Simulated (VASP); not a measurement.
# WBr4Cl2 (I4/mmm) in VASP: a series of runs

Runs on WBr4Cl2. Level: PBE. Tasks: single point.

All numbers are computed with VASP 6.6.1; they aren't measurements. Logs are shortened: lines on timing, memory, paths and dates and some standing lists are left out, and cuts for length are marked.

## Step 1: The cell of the first run

It takes space group I4/mmm (No. 139, tetragonal). The conventional cell has a = 7.527 Å, b = 7.527 Å, c = 9.068 Å, α = 90.00°, β = 90.00°, γ = 90.00°. Within 3.2 Å of W (site symmetry 4/mmm) lie 4 Br at 2.39 Å. Br (site symmetry m2m) has 1 W at 2.39 Å within 3.2 Å. Cl (site symmetry -4m2) has 8 Br at 3.51 Å and 4 W at 4.39 Å and 2 Cl at 4.53 Å within 4.6 Å.

The cell was generated, and may not be a known phase.

## Step 2: Single point, PBE

INCAR

```
SYSTEM = WBr4Cl2
  PREC = Accurate
  ENCUT = 500
  EDIFF = 1E-6
  ISMEAR = 0
  SIGMA = 0.15
  LREAL = .False.
  LASPH = .True.
  NELM = 120
  ALGO = Normal
  ISIF = 2
  LWAVE = .False.
  LCHARG = .False.
  GGA = PE
  NBANDS = 37
  GGA_COMPAT = .False.
```

KPOINTS

```
regular mesh
0
Gamma
  3 3 3
  0 0 0
```

POSCAR

```
WBr4Cl2
1.0
   -3.7634356904      3.7634356904      4.5342259170
    3.7634356904     -3.7634356904      4.5342259170
    3.7634356904      3.7634356904     -4.5342259170
W Br Cl
1 4 2
Direct
    0.0000000000      0.0000000000      0.0000000000
    0.2242762696      0.2242762696      0.4485525393
    0.7757237304      0.7757237304      0.5514474607
    0.2242762696      0.7757237304      0.0000000000
    0.7757237304      0.2242762696      0.0000000000
    0.7500000000      0.2500000000      0.5000000000
    0.2500000000      0.7500000000      0.5000000000
```

Potentials or basis: VASP PAW PBE potentials, release 64 (W_sv, Br, Cl).

The run is started by

```sh
$ cat potpaw_PBE.64/W_sv/POTCAR potpaw_PBE.64/Br/POTCAR potpaw_PBE.64/Cl/POTCAR > POTCAR
$ mpirun -np 1 vasp_std > vasp.out
```

OUTCAR:

```text
SYSTEM = WBr4Cl2
   PREC = Accurate
   ENCUT = 500
   EDIFF = 1E-6
   ISMEAR = 0
   LREAL = .False.
   LASPH = .True.
   NELM = 120
   ISIF = 2
   GGA = PE

 ion  position               nearest neighbor table
   1  0.000  0.000  0.000-   4 2.39   5 2.39   2 2.39   3 2.39
   2  0.224  0.224  0.449-   1 2.39
   3  0.776  0.776  0.551-   1 2.39
   4  0.224  0.776  0.000-   1 2.39
   5  0.776  0.224  0.000-   1 2.39
   6  0.750  0.250  0.500-
   7  0.250  0.750  0.500-

  LATTYP: Found a body centered tetragonal cell.
 ALAT       =     7.5268713808
 C/A-ratio  =     1.2048102558

  Lattice vectors:

 A1 = (  -3.7634356904,   3.7634356904,   4.5342259170)
 A2 = (   3.7634356904,  -3.7634356904,   4.5342259170)
 A3 = (   3.7634356904,   3.7634356904,  -4.5342259170)

Analysis of symmetry for initial positions (statically):
=====================================================================
 Subroutine PRICEL returns:
 Original cell was already a primitive cell.

 Routine SETGRP: Setting up the symmetry group for a
 body centered tetragonal supercell.

 Subroutine GETGRP returns: Found 16 space group operations
 (whereof 16 operations were pure point group operations)
 out of a pool of 16 trial point group operations.

The static configuration has the point symmetry D_4h.

Analysis of symmetry for dynamics (positions and initial velocities):
=====================================================================
 Subroutine PRICEL returns:
 Original cell was already a primitive cell.

 Routine SETGRP: Setting up the symmetry group for a
 body centered tetragonal supercell.

 Subroutine GETGRP returns: Found 16 space group operations
 (whereof 16 operations were pure point group operations)
 out of a pool of 16 trial point group operations.

The dynamic configuration has the point symmetry D_4h.

 Subroutine INISYM returns: Found 16 space group operations
 (whereof 16 operations are pure point group operations),
 and found     1 'primitive' translations

----------------------------------------------------------------------------------------

                                     Primitive cell

  volume of cell :     256.8811

  direct lattice vectors                    reciprocal lattice vectors
    -3.763435690  3.763435690  4.534225917     0.000000000  0.132857325  0.110272406
     3.763435690 -3.763435690  4.534225917     0.132857325  0.000000000  0.110272406
     3.763435690  3.763435690 -4.534225917     0.132857325  0.132857325  0.000000000

[... 79 lines left out ...]
   NFREE  =      0    steps in history (QN), initial steepest desc. (CG)
   ISIF   =      2    stress and relaxation
   ISYM   =      2    0-nonsym 1-usesym 2-fastsym
   POTIM  = 0.5000    time-step for ionic-motion
   TEBEG  =    0.0;   TEEND  =   0.0 temperature during run
   PSTRESS=    0.0 pullay stress
   NELECT =      56.0000    total number of electrons
   NUPDOWN=      -1.0000    fix difference up-down
   EMIN   =  10.00;   EMAX   =-10.00  energy-range for DOS
   EFERMI =   0.00;   METHOD = LEGACY
   ISMEAR =     0;   SIGMA  =   0.15  broadening in eV -4-tet -1-fermi 0-gaus
   EFERMI_NEDOS =   21; number of points for ismear=-14 and -15
   IALGO  =     38    algorithm
   IMIX   =      4    mixing-type and parameters
     AMIX     =   0.40;   BMIX     =  1.00
     AMIX_MAG =   1.60;   BMIX_MAG =  1.00
  volume/ion in A,a.u.               =      36.70       247.65
  Fermi-wavevector in a.u.,A,eV,Ry     =   0.985281  1.861911 13.208246  0.970779
  Thomas-Fermi vector in A             =   2.116576
   LORBIT       =      0    0 simple, 1 ext, 2 COOP (PROOUT), +10 PAW based schemes
   GGA     = PE    functional components
   LHFCALC =     F    Hartree Fock is set to
   AEXX    =    0.0000 exact exchange contribution
   IVDW    =     0    specifies the selected vdW correction
   LEPSILON=     F    determine dielectric tensor
   LRPA    =     F    only Hartree local field effects (RPA)
 non-spin polarized calculation
 Gauss-broadening in eV      SIGMA  =   0.15
  energy-cutoff  :      500.00
  volume of cell :      256.88
 maximum number of plane-waves:      6535
 NGX is ok and might be reduce to    54

 number of electron      56.0000000 magnetization

 Free energy of the ion-electron system (eV)
  ---------------------------------------------------
  ext. energy  EPLUGINS =         0.00000000
  ---------------------------------------------------
  free energy    TOTEN  =       -22.02693267 eV

  energy without entropy =      -21.86085149  energy(sigma->0) =      -21.94389208

 E-fermi :  -0.6837     XC(G=0):  -7.3730

 val. band max:       -0.6967688341   @ k =  -0.3333   0.3333   0.3333
 cond. band min:      -0.6427485511   @ k =   0.3333  -0.0000   0.0000
 fundamental gap:      0.0540202830
 Fermi energy:        -0.6836781041

 k-point     1 :       0.0000    0.0000    0.0000
  band No.  band energies     occupation
      1     -75.6296      2.00000
      2     -39.8368      2.00000
      3     -39.8368      2.00000
      4     -39.6738      2.00000
      5     -15.6596      2.00000
      6     -15.0511      2.00000
[... 229 lines left out ...]
     36       7.0194      0.00000
     37       7.3425      0.00000

------------------------ aborting loop because EDIFF is reached ----------------------------------------

  FORCE on cell =-STRESS in cart. coord.  units (eV):
  Direction    XX          YY          ZZ          XY          YZ          ZX
  --------------------------------------------------------------------------------------
  -------------------------------------------------------------------------------------
  Total        0.1642450      0.1642450      0.0436185      0.0000000     -0.0000000      0.0000000
  in kB        1.0244026      1.0244026      0.2720500      0.0000000     -0.0000000      0.0000000
  external PRESSURE =       0.7736184 kB  Pullay stress =       0.0000000 kB

 VOLUME and BASIS-vectors are now :
 -----------------------------------------------------------------------------
  energy-cutoff  :      500.00
  volume of cell :      256.88
      direct lattice vectors                 reciprocal lattice vectors
    -3.763435690  3.763435690  4.534225917     0.000000000  0.132857325  0.110272406
     3.763435690 -3.763435690  4.534225917     0.132857325  0.000000000  0.110272406
     3.763435690  3.763435690 -4.534225917     0.132857325  0.132857325  0.000000000

 POSITION                                       TOTAL-FORCE (eV/Angst)
 -----------------------------------------------------------------------------------
      0.00000      0.00000      0.00000         0.000000     -0.000000      0.000000
      1.68810      1.68810     -0.00000         0.014608      0.014608     -0.000000
      2.07534      2.07534      4.53423        -0.014608     -0.014608      0.000000
      2.07534     -2.07534      4.53423        -0.014608      0.014608      0.000000
     -2.07534      2.07534      4.53423         0.014608     -0.014608     -0.000000
     -0.00000      3.76344      2.26711         0.000000     -0.000000      0.000000
      3.76344     -0.00000      2.26711         0.000000     -0.000000      0.000000
 -----------------------------------------------------------------------------------
    total drift:                               -0.000000      0.000000      0.000000

  FREE ENERGIE OF THE ION-ELECTRON SYSTEM (eV)
  ---------------------------------------------------
  free  energy   TOTEN  =       -22.0269326676 eV

  energy  without entropy=      -21.8608514892  energy(sigma->0) =      -21.94389208
```

It took 2.6 min on 1 thread of Intel Xeon (Emerald Rapids), shared host; peak memory 0.42 GiB.

What came out:

```
Free energy            : -22.0269 eV
Pressure               : 0.1 GPa
Largest force          : 0.021 eV/Å
Band gap on the k mesh : zero (bands 28 and 29 overlap by 0.13 eV)
```

Forces in eV/Å, atoms in the order of the input:
```
W    0.000  0.000  0.000
Br   0.015  0.015  0.000
Br  -0.015 -0.015  0.000
Br  -0.015  0.015  0.000
Br   0.015 -0.015  0.000
Cl   0.000  0.000  0.000
Cl   0.000  0.000  0.000
```

Caveat: the k points lie up to 0.36 Å⁻¹ apart; spin-orbit coupling is left out, which moves the levels of the heavy elements; this functional lacks dispersion, which binds layers or chains, so the pressure and a relaxed spacing across them are unreliable.

## Step 3: Single point, PBE

This run uses another cell than the first one, of 30.03 Å³/atom.

INCAR

```
PREC = Accurate
ENCUT = 500
EDIFF = 1E-6
ISMEAR = 0
SIGMA = 0.15
LREAL = False
LASPH = True
NELM = 120
ALGO = Normal
ISIF = 2
LWAVE = False
LCHARG = False
GGA = PE
NBANDS = 37
GGA_COMPAT = False
```

KPOINTS

```
Automatic mesh
0
Gamma
  3 3 3
```

POSCAR

```
WBr4Cl2
1.0
   -2.5567685607      2.5567685607      8.0386056430
    2.5567685607     -2.5567685607      8.0386056430
    2.5567685607      2.5567685607     -8.0386056430
W Br Cl
1 4 2
Direct
    0.0000000000      0.0000000000      0.0000000000
    0.1485119860      0.1485119860      0.0000000000
    0.8514880140      0.8514880140      0.0000000000
    0.0000000000      0.5000000000      0.5000000000
    0.5000000000      0.0000000000      0.5000000000
    0.3616853720      0.3616853720      0.0000000000
    0.6383146280      0.6383146280      0.0000000000
```

Potentials or basis: VASP PAW PBE potentials, release 64 (W_sv, Br, Cl).

The run is started by

```sh
$ cat potpaw_PBE.64/W_sv/POTCAR potpaw_PBE.64/Br/POTCAR potpaw_PBE.64/Cl/POTCAR > POTCAR
$ mpirun -np 1 vasp_std > vasp.out
```

Wall time 4.9 min (1 thread of Intel Xeon 8481C, shared host); peak memory 0.57 GiB.

Results (log left out):

| Item | Value |
| --- | --- |
| Free energy | -22.7296 eV |
| Pressure | 0.0 GPa |
| Largest force | 0.024 eV/Å |
| Band gap on the k mesh | zero (bands 28 and 29 overlap by 0.06 eV) |

Forces in eV/Å, atoms in the order of the input:
```
W    0.000  0.000  0.000
Br   0.000  0.000  0.024
Br   0.000  0.000 -0.024
Br   0.000  0.000  0.000
Br   0.000  0.000  0.000
Cl   0.000  0.000  0.000
Cl   0.000  0.000  0.000
```

Stress tensor (GPa, compression positive):
```
-0.15  0.00  0.00
 0.00 -0.15  0.00
 0.00  0.00  0.45
```

Levels at points of the mesh, in eV from the Fermi level:
| k point | band 24 | band 25 | band 26 | band 27 | band 28 | band 29 | band 30 | band 31 | band 32 | band 33 |
| --- | --- | --- | --- | --- | --- | --- | --- | --- | --- | --- |
| (0.00, 0.00, 0.00) | -0.83 | -0.60 | -0.60 | -0.12 | -0.10 | -0.09 | -0.09 | 0.56 | 0.56 | 0.67 |

Caveat: the k points lie up to 0.43 Å⁻¹ apart; spin-orbit coupling is left out, which moves the levels of the heavy elements.

The gap in the log of VASP goes by the Fermi energy; the results here count the filled bands.